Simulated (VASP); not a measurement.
# Ru6F in VASP: notebook

Runs on Ru6F. Level: PBE. Tasks: single point.

All numbers are computed with VASP 6.6.1; they aren't measurements. Logs are shortened: lines on timing, memory, paths and dates and some standing lists are left out, and cuts for length are marked.

### Step 1. The cell of the first run

The cell holds a slab with vacuum, 7 atoms: a = 2.720 Å, b = 4.297 Å, c = 20.838 Å, α = 90.00°, β = 90.00°, γ = 90.00°.

### Step 2. Single point, PBE

INCAR

```
PREC     = Accurate       # precision mode
ENCUT    = 520            # plane-wave cutoff, eV
EDIFF    = 1E-6           # SCF threshold, eV
ISMEAR   = 0              # smearing method
SIGMA    = 0.1            # smearing width, eV
LREAL    = False          # projectors in reciprocal space
LASPH    = True           # aspherical terms in the spheres
NELM     = 100            # most SCF steps
ALGO     = Normal         # electronic algorithm
ISIF     = 2              # what is computed and relaxed
LWAVE    = False          # write WAVECAR
LCHARG   = False          # write CHGCAR
LDIPOL   = True         
IDIPOL   = 3            
DIPOL    = 0.5 0.5 0.352
GGA      = PE             # functional
NBANDS   = 54             # bands
```

KPOINTS

```
regular mesh
0
Gamma
  10 6 1
```

POSCAR

```
Ru6F
1.0
    2.7197977462      0.0000000000      0.0000000000
    0.0000000000      4.2966597640      0.0000000000
    0.0000000000      0.0000000000     20.8383397922
Ru F
6 1
Direct
    0.0000000000      0.7500000000      0.1919538716
    0.5000000000      0.2500000000      0.2296314404
    0.5000000000      0.7500000000      0.3049865779
    0.0000000000      0.2500000000      0.3407382308
    0.0000000000      0.7500000000      0.4168575090
    0.5000000000      0.2500000000      0.4481326193
    0.8333333333      0.3500000000      0.5289797124
```

Potentials or basis: VASP PAW PBE potentials, release 64 (Ru_pv, F).

Launch:

```bash
$ cat potpaw_PBE.64/Ru_pv/POTCAR potpaw_PBE.64/F/POTCAR > POTCAR
$ mpirun -np 1 vasp_std > vasp.out
```

OUTCAR:

```text
PREC = Accurate
   ENCUT = 520
   EDIFF = 1E-6
   ISMEAR = 0
   LREAL = False
   LASPH = True
   NELM = 100
   ISIF = 2
   GGA = PE

 ion  position               nearest neighbor table
   1  0.000  0.750  0.192-   2 2.66   2 2.66   2 2.66   2 2.66   3 2.72   3 2.72
   2  0.500  0.250  0.230-   3 2.66   3 2.66   1 2.66   1 2.66   1 2.66   1 2.66   4 2.69   4 2.69

   3  0.500  0.750  0.305-   4 2.65   4 2.65   4 2.65   4 2.65   2 2.66   2 2.66   5 2.70   5 2.70
                             1 2.72   1 2.72
   4  0.000  0.250  0.341-   6 2.62   6 2.62   3 2.65   3 2.65   3 2.65   3 2.65   5 2.67   5 2.67
                             2 2.69   2 2.69
   5  0.000  0.750  0.417-   6 2.62   6 2.62   6 2.62   6 2.62   4 2.67   4 2.67   3 2.70   3 2.70

   6  0.500  0.250  0.448-   7 1.96   7 2.51   4 2.62   4 2.62   5 2.62   5 2.62   5 2.62   5 2.62

   7  0.833  0.350  0.529-   6 1.96   6 2.51

  LATTYP: Found a simple orthorhombic cell.
 ALAT       =     2.7197977462
 B/A-ratio  =     1.5797717937
 C/A-ratio  =     7.6617240460

  Lattice vectors:

 A1 = (   2.7197977462,   0.0000000000,   0.0000000000)
 A2 = (   0.0000000000,   4.2966597640,   0.0000000000)
 A3 = (   0.0000000000,   0.0000000000,  20.8383397922)

Analysis of symmetry for initial positions (statically):
=====================================================================
 Subroutine PRICEL returns:
 Original cell was already a primitive cell.

 Routine SETGRP: Setting up the symmetry group for a
 simple orthorhombic supercell.

 Subroutine GETGRP returns: Found  1 space group operations
 (whereof  1 operations were pure point group operations)
 out of a pool of  8 trial point group operations.

The static configuration has the point symmetry C_1 .

Analysis of symmetry for dynamics (positions and initial velocities):
=====================================================================
 Subroutine PRICEL returns:
 Original cell was already a primitive cell.

 Routine SETGRP: Setting up the symmetry group for a
 simple orthorhombic supercell.

 Subroutine GETGRP returns: Found  1 space group operations
 (whereof  1 operations were pure point group operations)
 out of a pool of  8 trial point group operations.

The dynamic configuration has the point symmetry C_1 .

 Subroutine INISYM returns: Found  1 space group operations
 (whereof  1 operations are pure point group operations),
 and found     1 'primitive' translations

----------------------------------------------------------------------------------------

                                     Primitive cell

  volume of cell :     243.5178

  direct lattice vectors                    reciprocal lattice vectors
     2.719797746  0.000000000  0.000000000     0.367674398  0.000000000  0.000000000
     0.000000000  4.296659764  0.000000000     0.000000000  0.232738931  0.000000000
     0.000000000  0.000000000 20.838339792     0.000000000  0.000000000  0.047988468

  length of vectors
     2.719797746  4.296659764 20.838339792     0.367674398  0.232738931  0.047988468

  position of ions in fractional coordinates (direct lattice)
     0.000000000  0.750000000  0.191953872
     0.500000000  0.250000000  0.229631440
     0.500000000  0.750000000  0.304986578
     0.000000000  0.250000000  0.340738231
     0.000000000  0.750000000  0.416857509
     0.500000000  0.250000000  0.448132619
     0.833333333  0.350000000  0.528979712

  ion indices of the primitive-cell ions
   primitive index   ion index
                 1           1
                 2           2
                 3           3
                 4           4
                 5           5
                 6           6
                 7           7

----------------------------------------------------------------------------------------

 KPOINTS: regular mesh

Automatic generation of k-mesh.
 Grid dimensions read from file:
 generate k-points for:   10    6    1

 Generating k-lattice:

  Cartesian coordinates                     Fractional coordinates (reciprocal lattice)
     0.036767440  0.000000000  0.000000000     0.100000000  0.000000000  0.000000000
     0.000000000  0.038789822  0.000000000     0.000000000  0.166666667  0.000000000
     0.000000000  0.000000000  0.047988468     0.000000000  0.000000000  1.000000000

  Length of vectors
     0.036767440  0.038789822  0.047988468

  Shift w.r.t. Gamma in fractional coordinates (k-lattice)
     0.000000000  0.000000000  0.000000000

 Subroutine IBZKPT returns following result:
 ===========================================

 Found     32 irreducible k-points:

 Following reciprocal coordinates:
            Coordinates               Weight
  0.000000  0.000000  0.000000      1.000000
  0.100000  0.000000  0.000000      2.000000
  0.200000  0.000000  0.000000      2.000000
  0.300000  0.000000  0.000000      2.000000
  0.400000  0.000000  0.000000      2.000000
  0.500000  0.000000  0.000000      1.000000
[... 16 lines left out ...]
  0.300000 -0.333333  0.000000      2.000000
  0.400000  0.333333  0.000000      2.000000
 [... further k-points ...]
   k-points           NKPTS =     32   k-points in BZ     NKDIM =     32   number of bands    NBANDS=     54
   number of dos      NEDOS =    301   number of ions     NIONS =      7
   total plane-waves  NPLWV = 102400
   dimension x,y,z NGX =    20 NGY =   32 NGZ =  160
   dimension x,y,z NGXF=    40 NGYF=   64 NGZF=  320
   ions per type =               6   1
   NGX,Y,Z   is equivalent  to a cutoff of  12.22, 12.38, 12.76 a.u.
   NGXF,Y,Z  is equivalent  to a cutoff of  24.45, 24.76, 25.53 a.u.
 SYSTEM =  unknown system
   PREC   = accura    normal or accurate (medium, high low for compatibility)
   ISTART =      0    job   : 0-new  1-cont  2-samecut
   ICHARG =      2    charge: 1-file 2-atom 10-const
   ISPIN  =      1    spin polarized calculation?
   LNONCOLLINEAR =      F non collinear calculations
   LSORBIT =      F    spin-orbit coupling
   LASPH  =      T    aspherical Exc in radial PAW
   ENCUT  =  520.0 eV  38.22 Ry    6.18 a.u.   5.06  7.99 38.75*2*pi/ulx,y,z
   NELM   =    100;   NELMIN=  2; NELMDL= -5     # of ELM steps
   EDIFF  = 0.1E-05   stopping-criterion for ELM
   LREAL  =      F    real-space projection
   EDIFFG = 0.1E-04   stopping-criterion for IOM
   NSW    =      0    number of steps for IOM
   IBRION =     -1    ionic relax: 0-MD 1-quasi-New 2-CG
   NFREE  =      0    steps in history (QN), initial steepest desc. (CG)
   ISIF   =      2    stress and relaxation
   ISYM   =      2    0-nonsym 1-usesym 2-fastsym
   POTIM  = 0.5000    time-step for ionic-motion
   TEBEG  =    0.0;   TEEND  =   0.0 temperature during run
   PSTRESS=    0.0 pullay stress
   NELECT =      91.0000    total number of electrons
   NUPDOWN=      -1.0000    fix difference up-down
   EMIN   =  10.00;   EMAX   =-10.00  energy-range for DOS
   EFERMI =   0.00;   METHOD = LEGACY
   ISMEAR =     0;   SIGMA  =   0.10  broadening in eV -4-tet -1-fermi 0-gaus
   EFERMI_NEDOS =   21; number of points for ismear=-14 and -15
   IALGO  =     38    algorithm
   IMIX   =      4    mixing-type and parameters
     AMIX     =   0.40;   BMIX     =  1.00
     AMIX_MAG =   1.60;   BMIX_MAG =  1.00
  volume/ion in A,a.u.               =      34.79       234.76
  Fermi-wavevector in a.u.,A,eV,Ry     =   1.179175  2.228318 18.918283  1.390455
  Thomas-Fermi vector in A             =   2.315491
   LORBIT       =      0    0 simple, 1 ext, 2 COOP (PROOUT), +10 PAW based schemes
   GGA     = PE    functional components
   LHFCALC =     F    Hartree Fock is set to
   AEXX    =    0.0000 exact exchange contribution
   IVDW    =     0    specifies the selected vdW correction
   LEPSILON=     F    determine dielectric tensor
   LRPA    =     F    only Hartree local field effects (RPA)
 non-spin polarized calculation
 Gauss-broadening in eV      SIGMA  =   0.10
  energy-cutoff  :      520.00
  volume of cell :      243.52
 maximum number of plane-waves:      6614
   NGX = 11   NGY = 15   NGZ = 77

 dipolmoment           0.000000      0.000000     -0.063082 electrons x Angstroem

 number of electron      91.0000048 magnetization

 dipolmoment           0.000000      0.000000      0.174735 electrons x Angstroem

 Free energy of the ion-electron system (eV)
  ---------------------------------------------------
  ext. energy  EPLUGINS =         0.00000000
  ---------------------------------------------------
  free energy    TOTEN  =       -55.51442774 eV

  energy without entropy =      -55.46901867  energy(sigma->0) =      -55.49172320

 E-fermi :   0.6001     XC(G=0):  -6.0285

 val. band max:        0.5993667141   @ k =   0.4000   0.5000   0.0000
 cond. band min:       0.6232139402   @ k =   0.1000  -0.3333   0.0000
 fundamental gap:      0.0238472262
 Fermi energy:         0.6000882637

 k-point     1 :       0.0000    0.0000    0.0000
  band No.  band energies     occupation
      1     -43.0567      2.00000
      2     -42.9321      2.00000
      3     -42.8205      2.00000
      4     -42.6762      2.00000
      5     -42.5373      2.00000
      6     -42.5010      2.00000
[... 46 lines left out ...]
     53       2.0074      0.00000
     54       2.4198      0.00000

 k-point     2 :       0.1000    0.0000    0.0000
  band No.  band energies     occupation
      1     -43.0324      2.00000
      2     -42.9198      2.00000
      3     -42.8000      2.00000
      4     -42.6675      2.00000
      5     -42.5516      2.00000
      6     -42.5153      2.00000
[... 46 lines left out ...]
     53       2.2588      0.00000
     54       2.3316      0.00000

 k-point     3 :       0.2000    0.0000    0.0000
  band No.  band energies     occupation
      1     -42.9653      2.00000
      2     -42.8933      2.00000
      3     -42.7450      2.00000
      4     -42.6758      2.00000
      5     -42.6203      2.00000
      6     -42.5443      2.00000
[... 46 lines left out ...]
     53       2.1252      0.00000
     54       2.2817      0.00000
[... 1084 lines left out ...]
 k-point    23 :       0.3000   -0.3333    0.0000
  band No.  band energies     occupation
      1     -42.9941      2.00000
      2     -42.9110      2.00000
      3     -42.8278      2.00000
      4     -42.7287      2.00000
      5     -42.6707      2.00000
      6     -42.5748      2.00000
[... 46 lines left out ...]
     53       2.1620      0.00000
     54       2.4166      0.00000

 k-point    24 :       0.4000    0.3333    0.0000
  band No.  band energies     occupation
      1     -43.0430      2.00000
      2     -42.9877      2.00000
      3     -42.9101      2.00000
      4     -42.7858      2.00000
      5     -42.6802      2.00000
      6     -42.6250      2.00000
[... 46 lines left out ...]
     53       2.4824      0.00000
     54       2.8418      0.00000

 [... further k-points ...]

------------------------ aborting loop because EDIFF is reached ----------------------------------------

 vacuum level on the upper side and lower side of the slab       (xc-potential included)         1.127        -1.503

  FORCE on cell =-STRESS in cart. coord.  units (eV):
  Direction    XX          YY          ZZ          XY          YZ          ZX
  --------------------------------------------------------------------------------------
  -------------------------------------------------------------------------------------
  Total       -3.6415126     -3.0829755     -0.0435499      0.0352599     -0.2007160      1.0125530
  in kB      -23.9586151    -20.2838303     -0.2865283      0.2319858     -1.3205711      6.6618928
  external PRESSURE =     -14.8429912 kB  Pullay stress =       0.0000000 kB

 VOLUME and BASIS-vectors are now :
 -----------------------------------------------------------------------------
  energy-cutoff  :      520.00
  volume of cell :      243.52
      direct lattice vectors                 reciprocal lattice vectors
     2.719797746  0.000000000  0.000000000     0.367674398  0.000000000  0.000000000
     0.000000000  4.296659764  0.000000000     0.000000000  0.232738931  0.000000000
     0.000000000  0.000000000 20.838339792     0.000000000  0.000000000  0.047988468

 POSITION                                       TOTAL-FORCE (eV/Angst)
 -----------------------------------------------------------------------------------
      0.00000      3.22249      4.00000        -0.011635     -0.006091      0.997583
      1.35990      1.07416      4.78514        -0.037396     -0.013928     -0.800742
      1.35990      3.22249      6.35541         0.004697     -0.038839     -0.169967
      0.00000      1.07416      7.10042        -0.322173      0.022108     -0.274888
      0.00000      3.22249      8.68662         0.328972      0.415584     -0.770390
      1.35990      1.07416      9.33834        -0.133004     -0.324915      0.947648
      2.26650      1.50383     11.02306         0.170540     -0.053918      0.070756
 -----------------------------------------------------------------------------------
    total drift:                                0.000132      0.000512      0.001119

  FREE ENERGIE OF THE ION-ELECTRON SYSTEM (eV)
  ---------------------------------------------------
  free  energy   TOTEN  =       -55.5144277364 eV

  energy  without entropy=      -55.4690186658  energy(sigma->0) =      -55.49172320

 vacuum level on the upper side and lower side of the slab         7.837         5.137
```

It took 5.7 min on 1 thread of Intel Xeon 6975P-C (Granite Rapids), shared host; peak memory 0.5 GiB.

Results:

```
Free energy            : -55.5144 eV
Largest force          : 1.011 eV/Å
Band gap on the k mesh : zero (an odd number of electrons rules out a gap without spin polarisation)
```

Forces in eV/Å, atoms in the order of the input:
```
Ru  -0.012 -0.006  0.998
Ru  -0.037 -0.014 -0.801
Ru   0.005 -0.039 -0.170
Ru  -0.322  0.022 -0.275
Ru   0.329  0.416 -0.770
Ru  -0.133 -0.325  0.948
F    0.171 -0.054  0.071
```

(Continued in part 2 of 2.)

The gap in the log of VASP goes by the Fermi energy; the results here count the filled bands.